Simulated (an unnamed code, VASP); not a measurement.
# ZnAu2: VASP beside the unnamed code

```xyz
3
Lattice="-1.6320 1.6320 4.7223 1.6320 -1.6320 4.7223 1.6320 1.6320 -4.7223" Properties=species:S:1:pos:R:3 pbc="T T T"
Zn    0.0000    0.0000    0.0000
Au    0.0000    0.0000    6.1822
Au    0.0000    0.0000    3.2624
```

Alike in both runs: functional PBE; k mesh 8 × 8 × 8; occupations gaussian, width 0.1 eV; no spin polarisation.

The unnamed code relaxed the structure, and its values are those at the end. VASP's run is a single point on that final structure, the one shown.

|  | VASP | unnamed code |
| --- | --- | --- |
| version | VASP 6.6.1 | unnamed code |
| potentials or method | VASP PAW PBE potentials, release 64 (Zn, Au) | scalar-relativistic, plane waves, PAW |
| plane-wave cutoff (eV) | 500 | 420 |
| valence electrons in the cell | 34 | 50 |

```csv
,VASP,unnamed code,unnamed code less VASP
gap on the k mesh at the Fermi level (eV),none,none,-
pressure (GPa),0.2,0.2,-0.01
rms of the force components (eV/Å),0.003,0.005,+0.0021
```

A gap of «none» marks a metal or a gap that the smearing closes. VASP's potentials hold 34 valence electrons a cell and the unnamed code's 50, so a difference there can come from the potentials and not from the codes.

Spin-orbit coupling is off throughout.

Cost of the runs:

- unnamed code: 20 s of wall time on 1 thread of an Intel Xeon 6975P-C (Granite Rapids), started by `dft run input.yaml --threads 1 --pin off --max-ram 2560MiB --backend cpu --events-out ev --progress --plain --runs-dir out`.

Each run was timed once on a host shared with other jobs, which can slow it. The unnamed code's time covers its whole relaxation, of 8 steps. The unnamed code was a development build.
